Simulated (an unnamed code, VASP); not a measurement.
# Au in VASP and in the unnamed code

Contents of INCAR:

```
SYSTEM = Au
PREC = Accurate ; ENCUT = 600
EDIFF = 1E-6 ; ISMEAR = 0
SIGMA = 0.1 ; LREAL = .False.
LASPH = .True. ; NELM = 100
ALGO = Normal ; ISIF = 3
LWAVE = .False. ; LCHARG = .False.
GGA = PE ; IBRION = 2
NSW = 80 ; EDIFFG = -0.015
```

File KPOINTS:

```
Automatic mesh
0
Gamma
  14 14 14
  0 0 0
```

The input POSCAR:

```
Au
1.0
    3.3013090384      0.0000000000      0.0000000000
    0.0000000000      3.3013090384      0.0000000000
   -1.6506545192     -1.6506545192      4.9519635576
Au
3
Direct
    0.0000000000      0.0000000000      0.0000000000
    0.3333333333      0.3333333333      0.6666666667
    0.6666666667      0.6666666667      0.3333333333
```

Input for the unnamed code:

```yaml
crystal:
  lattice:
    - [3.3013090384, 0.0, 0.0]
    - [0.0, 3.3013090384, 0.0]
    - [-1.6506545192, -1.6506545192, 4.9519635576]
  atoms:
    - { symbol: Au, position: [0.0, 0.0, 0.0] }
    - { symbol: Au, position: [0.3333333333, 0.3333333333, 0.6666666667] }
    - { symbol: Au, position: [0.6666666667, 0.6666666667, 0.3333333333] }
basis:
  ecutwfc: 420
kpoints:
  mp_grid: { grid: [14, 14, 14] }
hamiltonian:
  xc: pbe
scf:
  occupations: { method: gaussian, width: 0.1 }
output:
  forces: true
  stress: true
  eigenvalues: true
relax:
  adjacent_minimum: "off"
  f_tol: 0.015
  max_steps: 60
  cell: { stress_tol: 0.15 }
```

Alike in both runs: task relaxation of cell and atoms; functional PBE; k mesh 14 × 14 × 14; occupations gaussian, width 0.1 eV; no spin polarisation.

|  | VASP | unnamed code |
| --- | --- | --- |
| version | VASP 6.6.1 | unnamed code |
| potentials or method | VASP PAW PBE potentials, release 64 (Au) | scalar-relativistic, plane waves, PAW |
| plane-wave cutoff (eV) | 600 | 420 |
| valence electrons in the cell | 33 | 57 |

```csv
,VASP,unnamed code,unnamed code less VASP
"gap on the k mesh at the Fermi level, each at its own relaxed structure (eV)",none,none,-
relaxed volume (Å³/atom),17.94,17.97,+0.029
relaxed length of the cell vector where the two differ most in proportion (Å),2.969,2.973,+0.0040
```

A gap of «none» marks a metal or a gap that the smearing closes. VASP's potentials hold 33 valence electrons a cell and the unnamed code's 57, so a difference there can come from the potentials and not from the codes.

Neither program's run includes spin-orbit coupling.

How long it took:

|  | VASP | unnamed code |
| --- | --- | --- |
| wall time | not given | 5.0 min |
| run on | 1 core | 1 thread |
| processor | Intel Xeon 6975P-C (Granite Rapids) | Arm Neoverse V2 |
| launch command | `mpirun -np 1 vasp_std > vasp.out` | `dft run input.yaml --threads 1 --pin off --max-ram 2560MiB --backend cpu --events-out ev --progress --plain --runs-dir out` |

Each run was timed once on a host shared with other jobs, which can slow it. The unnamed code's time covers its whole relaxation, of 16 steps. The unnamed code was a development build. These times show the scale of the cost.
